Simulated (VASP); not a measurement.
# ZrS2 in VASP: further runs

Runs on ZrS2. Level: PBE+D3(BJ). Tasks: single point.

Program: VASP 6.6.1. These are calculated values, not measurements. Logs are shortened: lines on timing, memory, paths and dates and some standing lists are left out, and cuts for length are marked.

### 1 The cell of the first run

The cell holds a slab with vacuum, 6 atoms: a = 3.649 Å, b = 3.649 Å, c = 23.335 Å, α = 90.00°, β = 90.00°, γ = 120.00°.

### 2 Single point, PBE+D3(BJ)

File INCAR:

```
PREC = Accurate
ENCUT = 400
EDIFF = 1E-6
ISMEAR = 0
SIGMA = 0.05
LREAL = F
LASPH = T
NELM = 120
ALGO = Normal
ISIF = 2
LWAVE = F
LCHARG = F
LDIPOL = T
IDIPOL = 3
DIPOL = 0.5 0.5 0.392
GGA = PE
IVDW = 12
NBANDS = 33
GGA_COMPAT = F
NELMDL = -8
```

File KPOINTS:

```
Automatic mesh
0
Gamma
  9 9 1
```

File POSCAR:

```
ZrS2
1.0
    3.6492441831      0.0000000000      0.0000000000
   -1.8246220916      3.1603381672      0.0000000000
    0.0000000000      0.0000000000     23.3346168787
Zr S
2 4
Direct
    0.0000000000      0.0000000000      0.2553568482
   -0.3333333333      0.3333333333      0.5277979374
    0.3333333333      0.6666666667      0.3178671618
    0.6666666667      0.3333333333      0.1928465345
    0.0000000000      1.0000000000      0.5903082511
    0.3333333333      0.6666666667      0.4652876238
```

Potentials or basis: VASP PAW PBE potentials, release 64 (Zr_sv, S).

Command:

```console
$ cat potpaw_PBE.64/Zr_sv/POTCAR potpaw_PBE.64/S/POTCAR > POTCAR
$ mpirun -np 1 vasp_std > vasp.out
```

OUTCAR:

```text
PREC = Accurate
   ENCUT = 400
   EDIFF = 1E-6
   ISMEAR = 0
   LREAL = F
   LASPH = T
   NELM = 120
   ISIF = 2
   GGA = PE
   IVDW = 12
   NELMDL = -8
 IVDW          = 12

 ion  position               nearest neighbor table
   1  0.000  0.000  0.255-   3 2.56   3 2.56   3 2.56   4 2.56   4 2.56   4 2.56
   2  0.667  0.333  0.528-   6 2.56   6 2.56   6 2.56   5 2.56   5 2.56   5 2.56
   3  0.333  0.667  0.318-   1 2.56   1 2.56   1 2.56
   4  0.667  0.333  0.193-   1 2.56   1 2.56   1 2.56
   5  0.000  0.000  0.590-   2 2.56   2 2.56   2 2.56
   6  0.333  0.667  0.465-   2 2.56   2 2.56   2 2.56

  LATTYP: Found a hexagonal cell.
 ALAT       =     3.6492441831
 C/A-ratio  =     6.3943698223

  Lattice vectors:

 A1 = (   3.6492441831,   0.0000000000,   0.0000000000)
 A2 = (  -1.8246220916,   3.1603381672,   0.0000000000)
 A3 = (   0.0000000000,   0.0000000000,  23.3346168787)

Analysis of symmetry for initial positions (statically):
=====================================================================
 Subroutine PRICEL returns:
 Original cell was already a primitive cell.

 Routine SETGRP: Setting up the symmetry group for a
 hexagonal supercell.

 Subroutine GETGRP returns: Found 12 space group operations
 (whereof  6 operations were pure point group operations)
 out of a pool of 24 trial point group operations.

The static configuration has the point symmetry C_3v.
 The point group associated with its full space group is D_3d.

Analysis of symmetry for dynamics (positions and initial velocities):
=====================================================================
 Subroutine PRICEL returns:
 Original cell was already a primitive cell.

 Routine SETGRP: Setting up the symmetry group for a
 hexagonal supercell.

 Subroutine GETGRP returns: Found 12 space group operations
 (whereof  6 operations were pure point group operations)
 out of a pool of 24 trial point group operations.

The dynamic configuration has the point symmetry C_3v.
 The point group associated with its full space group is D_3d.

 Subroutine INISYM returns: Found 12 space group operations
 (whereof  6 operations are pure point group operations),
 and found     1 'primitive' translations

----------------------------------------------------------------------------------------

                                     Primitive cell

  volume of cell :     269.1145

  direct lattice vectors                    reciprocal lattice vectors
     3.649244183  0.000000000  0.000000000     0.274029347  0.158210917  0.000000000
    -1.824622092  3.160338167  0.000000000     0.000000000  0.316421834  0.000000000
     0.000000000  0.000000000 23.334616879     0.000000000  0.000000000  0.042854785

  length of vectors
     3.649244183  3.649244183 23.334616879     0.316421834  0.316421834  0.042854785

  position of ions in fractional coordinates (direct lattice)
     0.000000000  0.000000000  0.255356848
     0.666666667  0.333333333  0.527797937
     0.333333333  0.666666667  0.317867162
     0.666666667  0.333333333  0.192846534
     0.000000000  0.000000000  0.590308251
     0.333333333  0.666666667  0.465287624

  ion indices of the primitive-cell ions
   primitive index   ion index
                 1           1
                 2           2
                 3           3
                 4           4
                 5           5
                 6           6

----------------------------------------------------------------------------------------

 KPOINTS: Automatic mesh

Automatic generation of k-mesh.
 Grid dimensions read from file:
 generate k-points for:    9    9    1

 Generating k-lattice:

  Cartesian coordinates                     Fractional coordinates (reciprocal lattice)
     0.030447705  0.017578991  0.000000000     0.111111111 -0.000000000  0.000000000
     0.000000000  0.035157982  0.000000000     0.000000000  0.111111111  0.000000000
     0.000000000  0.000000000  0.042854785     0.000000000  0.000000000  1.000000000

  Length of vectors
     0.035157982  0.035157982  0.042854785

  Shift w.r.t. Gamma in fractional coordinates (k-lattice)
     0.000000000  0.000000000  0.000000000

 Subroutine IBZKPT returns following result:
 ===========================================

 Found     12 irreducible k-points:

 Following reciprocal coordinates:
            Coordinates               Weight
  0.000000  0.000000  0.000000      1.000000
  0.111111 -0.000000  0.000000      6.000000
  0.222222  0.000000  0.000000      6.000000
  0.333333  0.000000  0.000000      6.000000
  0.444444  0.000000  0.000000      6.000000
  0.111111  0.111111  0.000000      6.000000
  0.222222  0.111111  0.000000     12.000000
  0.333333  0.111111  0.000000     12.000000
  0.444444  0.111111  0.000000      6.000000
  0.222222  0.222222  0.000000      6.000000
  0.333333  0.222222  0.000000     12.000000
  0.333333  0.333333  0.000000      2.000000
   k-points           NKPTS =     12   k-points in BZ     NKDIM =     12   number of bands    NBANDS=     33
   number of dos      NEDOS =    301   number of ions     NIONS =      6
   total plane-waves  NPLWV =  92160
   dimension x,y,z NGX =    24 NGY =   24 NGZ =  160
   dimension x,y,z NGXF=    48 NGYF=   48 NGZF=  320
   ions per type =               2   4
   NGX,Y,Z   is equivalent  to a cutoff of  10.93, 10.93, 11.40 a.u.
   NGXF,Y,Z  is equivalent  to a cutoff of  21.87, 21.87, 22.80 a.u.
 SYSTEM =  unknown system
   PREC   = accura    normal or accurate (medium, high low for compatibility)
   ISTART =      0    job   : 0-new  1-cont  2-samecut
   ICHARG =      2    charge: 1-file 2-atom 10-const
   ISPIN  =      1    spin polarized calculation?
   LNONCOLLINEAR =      F non collinear calculations
   LSORBIT =      F    spin-orbit coupling
   LASPH  =      T    aspherical Exc in radial PAW
   ENCUT  =  400.0 eV  29.40 Ry    5.42 a.u.   5.95  5.95 38.05*2*pi/ulx,y,z
   NELM   =    120;   NELMIN=  2; NELMDL= -8     # of ELM steps
   EDIFF  = 0.1E-05   stopping-criterion for ELM
   LREAL  =      F    real-space projection
   EDIFFG = 0.1E-04   stopping-criterion for IOM
   NSW    =      0    number of steps for IOM
   IBRION =     -1    ionic relax: 0-MD 1-quasi-New 2-CG
   NFREE  =      0    steps in history (QN), initial steepest desc. (CG)
   ISIF   =      2    stress and relaxation
   ISYM   =      2    0-nonsym 1-usesym 2-fastsym
   POTIM  = 0.5000    time-step for ionic-motion
   TEBEG  =    0.0;   TEEND  =   0.0 temperature during run
   PSTRESS=    0.0 pullay stress
   NELECT =      48.0000    total number of electrons
   NUPDOWN=      -1.0000    fix difference up-down
   EMIN   =  10.00;   EMAX   =-10.00  energy-range for DOS
   EFERMI =   0.00;   METHOD = LEGACY
   ISMEAR =     0;   SIGMA  =   0.05  broadening in eV -4-tet -1-fermi 0-gaus
   EFERMI_NEDOS =   21; number of points for ismear=-14 and -15
   IALGO  =     38    algorithm
   IMIX   =      4    mixing-type and parameters
     AMIX     =   0.40;   BMIX     =  1.00
     AMIX_MAG =   1.60;   BMIX_MAG =  1.00
  volume/ion in A,a.u.               =      44.85       302.68
  Fermi-wavevector in a.u.,A,eV,Ry     =   0.921530  1.741439 11.554309  0.849218
  Thomas-Fermi vector in A             =   2.046957
   LORBIT       =      0    0 simple, 1 ext, 2 COOP (PROOUT), +10 PAW based schemes
   GGA     = PE    functional components
   LHFCALC =     F    Hartree Fock is set to
   AEXX    =    0.0000 exact exchange contribution
   IVDW    =    12    specifies the selected vdW correction
   LEPSILON=     F    determine dielectric tensor
   LRPA    =     F    only Hartree local field effects (RPA)
 non-spin polarized calculation
 Gauss-broadening in eV      SIGMA  =   0.05
  energy-cutoff  :      400.00
  volume of cell :      269.11
 maximum number of plane-waves:      4938
 NGX is ok and might be reduce to    24
   NGX = 11   NGY = 11   NGZ = 77

 dipolmoment           0.000000      0.000000      0.000015 electrons x Angstroem

 number of electron      48.0000011 magnetization

 dipolmoment           0.000000      0.000000     -0.000001 electrons x Angstroem

 Free energy of the ion-electron system (eV)
  ---------------------------------------------------
  ext. energy  EPLUGINS =         0.00000000
  ---------------------------------------------------
  free energy    TOTEN  =       -42.83003472 eV

  energy without entropy =      -42.83003472  energy(sigma->0) =      -42.83003472

 E-fermi :  -0.5035     XC(G=0):  -5.2990

 val. band max:       -0.8495403318   @ k =   0.0000   0.0000   0.0000
 cond. band min:       0.1899202494   @ k =   0.4444   0.0000   0.0000
 fundamental gap:      1.0394605812
 Fermi energy:        -0.5035263008

 k-point     1 :       0.0000    0.0000    0.0000
  band No.  band energies     occupation
      1     -49.7215      2.00000
      2     -49.7215      2.00000
      3     -27.7898      2.00000
      4     -27.7896      2.00000
      5     -27.6299      2.00000
      6     -27.6299      2.00000
[... 25 lines left out ...]
     32       4.2967      0.00000
     33       4.4158      0.00000

 k-point     2 :       0.1111   -0.0000    0.0000
  band No.  band energies     occupation
      1     -49.7191      2.00000
      2     -49.7191      2.00000
      3     -27.7827      2.00000
      4     -27.7826      2.00000
      5     -27.6628      2.00000
      6     -27.6628      2.00000
[... 25 lines left out ...]
     32       3.9477      0.00000
     33       4.2224      0.00000
[... 322 lines left out ...]
     32       4.1197      0.00000
     33       5.1082      0.00000

 k-point    12 :       0.3333    0.3333    0.0000
  band No.  band energies     occupation
      1     -49.6987      2.00000
      2     -49.6987      2.00000
      3     -27.8182      2.00000
      4     -27.8182      2.00000
      5     -27.8181      2.00000
      6     -27.8181      2.00000
[... 25 lines left out ...]
     32       4.4555      0.00000
     33       4.4643      0.00000

------------------------ aborting loop because EDIFF is reached ----------------------------------------

 vacuum level on the upper side and lower side of the slab       (xc-potential included)        -0.126        -0.127

 Edisp (eV)   -1.68902

 E8    (eV) :    -0.7390

  FORCE on cell =-STRESS in cart. coord.  units (eV):
  Direction    XX          YY          ZZ          XY          YZ          ZX
  --------------------------------------------------------------------------------------
  -------------------------------------------------------------------------------------
  Total      -0.34410    -0.34410    -0.32888     0.00000     0.00000     0.00000
  in kB      -2.04859    -2.04859    -1.95800     0.00000     0.00000     0.00000
  external pressure =       -2.02 kB  Pullay stress =        0.00 kB

 VOLUME and BASIS-vectors are now :
 -----------------------------------------------------------------------------
  energy-cutoff  :      400.00
  volume of cell :      269.11
      direct lattice vectors                 reciprocal lattice vectors
     3.649244183  0.000000000  0.000000000     0.274029347  0.158210917  0.000000000
    -1.824622092  3.160338167  0.000000000     0.000000000  0.316421834  0.000000000
     0.000000000  0.000000000 23.334616879     0.000000000  0.000000000  0.042854785

 POSITION                                       TOTAL-FORCE (eV/Angst)
 -----------------------------------------------------------------------------------
      0.00000      0.00000      5.95865         0.000000     -0.000000      0.043580
      1.82462      1.05345     12.31596        -0.000000      0.000000     -0.043580
     -0.00000      2.10689      7.41731        -0.000000     -0.000000     -0.014910
      1.82462      1.05345      4.50000        -0.000000     -0.000000     -0.000349
      0.00000      0.00000     13.77462         0.000000     -0.000000      0.000349
     -0.00000      2.10689     10.85731         0.000000      0.000000      0.014910
 -----------------------------------------------------------------------------------
    total drift:                               -0.000000      0.000000     -0.000067

  FREE ENERGIE OF THE ION-ELECTRON SYSTEM (eV)
  ---------------------------------------------------
  free  energy   TOTEN  =       -44.5190577237 eV

  energy  without entropy=      -44.5190577237  energy(sigma->0) =      -44.51905772

 vacuum level on the upper side and lower side of the slab         5.421         5.421
```

Wall time 1.8 min (1 thread of Intel Xeon 8259CL, shared host); peak memory 0.32 GiB.

Results:

- Free energy: -44.5191 eV
- Largest force: 0.044 eV/Å
- Band gap on the k mesh: 1.04 eV (least direct gap 1.67 eV)
- Dispersion energy per atom: -0.282 eV

Forces in eV/Å, atoms in the order of the input:
```
Zr   0.000  0.000  0.044
Zr   0.000  0.000 -0.044
S    0.000  0.000 -0.015
S    0.000  0.000  0.000
S    0.000  0.000  0.000
S    0.000  0.000  0.015
```

Levels at points of the mesh, in eV from the valence-band top:
| k point | band 20 | band 21 | band 22 | band 23 | band 24 | band 25 | band 26 | band 27 | band 28 | band 29 |
| --- | --- | --- | --- | --- | --- | --- | --- | --- | --- | --- |
| (0.00, 0.00, 0.00) | -0.52 | -0.06 | -0.06 | 0.00 | 0.00 | 1.67 | 1.67 | 1.67 | 1.67 | 2.42 |

### 3 Single point, PBE+D3(BJ) (layers slid over each other)

File INCAR:

```
ALGO = Normal ; DIPOL = 0.5 0.5 0.392
EDIFF = 1E-6 ; ENCUT = 400
GGA = PE ; GGA_COMPAT = F
IDIPOL = 3 ; ISIF = 2
ISMEAR = 0 ; IVDW = 12
LASPH = T ; LCHARG = T
LDIPOL = T ; LELF = T
LREAL = F ; LVACPOTAV = T
LVHAR = T ; LWAVE = F
NBANDS = 33 ; NELM = 120
NELMDL = -8 ; PREC = Accurate
SIGMA = 0.05
```

File KPOINTS:

```
k-points
0
Gamma
  9 9 1
```

File POSCAR:

```
ZrS2
1.0
    3.6492441831      0.0000000000      0.0000000000
   -1.8246220916      3.1603381672      0.0000000000
    0.0000000000      0.0000000000     23.3346168787
Zr S
2 4
Direct
    0.0000000000      0.0000000000      0.2553568482
    0.0000000000      1.0000000000      0.5277979374
    0.3333333333      0.6666666667      0.3178671618
    0.6666666667      0.3333333333      0.1928465345
    0.3333333333      1.6666666667      0.5903082511
    0.6666666667      1.3333333333      0.4652876238
```

Potentials or basis: VASP PAW PBE potentials, release 64 (Zr_sv, S).

Command:

```console
$ cat potpaw_PBE.64/Zr_sv/POTCAR potpaw_PBE.64/S/POTCAR > POTCAR
$ mpirun -np 1 vasp_std > vasp.out
```

Run time: 1.9 min. Hardware: 1 thread of Intel Xeon 8259CL, shared host; peak memory 0.32 GiB.

It converged, with:

| Quantity | Value |
| --- | --- |
| Free energy | -44.5483 eV |
| Largest force | 0.078 eV/Å |
| Band gap on the k mesh | 1.08 eV (least direct gap 1.67 eV) |
| Dispersion energy per atom | -0.282 eV |

Forces in eV/Å, atoms in the order of the input:
```
Zr   0.000  0.000  0.050
Zr   0.000  0.000 -0.050
S    0.000  0.000  0.078
S    0.000  0.000  0.001
S    0.000  0.000 -0.001
S    0.000  0.000 -0.078
```

Levels at points of the mesh, in eV from the valence-band top:
```tsv
k point	band 22	band 23	band 24	band 25	band 26	band 27
(0.00, 0.00, 0.00)	-0.03	0.00	0.00	1.67	1.67	1.68
```

Caveat: the cell differs from its parent crystal (layers slid over each other).

(Part 1 of 2 ends here.)
